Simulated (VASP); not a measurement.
Runs of VASP 6.6.1 on Y. The structure is that of space group Fm-3m (No. 225), or close to it. The cells are those of the table. This isn't the form of Y at room conditions, which is hcp.

| cell | gap on the mesh (eV) | pressure (GPa) |
| --- | --- | --- |
| a = 3.426 Å, angles 60.0°, 1 atom | none | (a) |
| a = 3.383, b = 3.383, c = 3.426 Å, angles 59.6, 59.6, 60.9°, 1 atom | none | 5.1 |
| a = 3.339 Å, angles 60.0°, 1 atom | none | 8.3 |
| a = 3.428, b = 3.428, c = 3.339 Å, angles 60.9, 60.9, 58.3°, 1 atom | none | 5.1 |
| a = 3.471, b = 3.471, c = 3.514 Å, angles 59.6, 59.6, 60.8°, 1 atom | none | 1.2 |
| a = 3.602 Å, angles 60.0°, 1 atom | none | -2.7 |
| a = 3.690 Å, angles 60.0°, 1 atom | none | -4.8 |
| a = 3.471, b = 3.471, c = 3.426 Å, angles 60.4, 60.4, 59.2°, 1 atom | none | (b) |
| a = 3.383, b = 3.383, c = 3.339 Å, angles 60.4, 60.4, 59.1°, 1 atom | none | 6.6 |

Alike in all rows: task single point; level PBEsol; potentials or basis VASP PAW PBE potentials, release 64 (Y_sv); no spin polarisation; k mesh 16 × 16 × 16; cutoff (eV) 520; smearing gaussian 0.15 eV.

Problem. Fill in the values left out.

Solution. (a) 3.7; (b) 2.4.

Caveats: the PAW data sets were made with another functional, which shifts forces and pressure a little; the cell stands under pressure (at least some runs); the cell stands under tension (at least some runs).

A k mesh can miss the band edges, and the runs leave out spin-orbit coupling on Y.

A gap of «none» marks levels without a gap at the run's occupations.

Run times: 9 timed runs behind this (PBEsol single point) took 1.7 to 4.2 min of wall time each (median 3.4 min), on one MPI rank of Intel Xeon 8259CL. Launch command: `mpirun -np 1 vasp_std > vasp.out`. The hosts were shared with other jobs.
